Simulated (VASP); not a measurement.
A run of VASP 6.6.1:

File INCAR:

```
SYSTEM = C
ALGO = Normal
EDIFF = 1E-6
ENCUT = 520
GGA = PE
ISIF = 2
ISMEAR = 0
IVDW = 12
LASPH = .TRUE.
LCHARG = .FALSE.
LREAL = .FALSE.
LWAVE = .FALSE.
NBANDS = 16
NELM = 80
PREC = Accurate
SIGMA = 0.03
```

Contents of KPOINTS:

```
k-points
0
G
  18 18 18
  0 0 0
```

File POSCAR:

```
C
1.0
    1.2324394249      0.7115492337      7.1426992376
   -1.2324394249      0.7115492337      7.1426992376
    0.0000000000     -1.4230984675      7.1426992376
C
4
Direct
    0.0811523517      0.0811523517      0.0811523517
    0.9188476483      0.9188476483      0.9188476483
    0.2521616043      0.2521616043      0.2521616043
    0.7478383957      0.7478383957      0.7478383957
```

Potentials or basis: VASP PAW PBE potentials, release 64 (C).

Launch:

```sh
$ cat potpaw_PBE.64/C/POTCAR > POTCAR
$ mpirun -np 1 vasp_std > vasp.out
```

Hardware: 1 thread of Intel(R) Xeon(R) 6975P-C (Granite Rapids), on a shared host.

Question: Estimate the wall time of this run.

Answer: Wall time 16 min on 1 thread of Intel(R) Xeon(R) 6975P-C (Granite Rapids) (shared host), peak memory 0.55 GiB. Counts: scf iterations 13, k points 580.
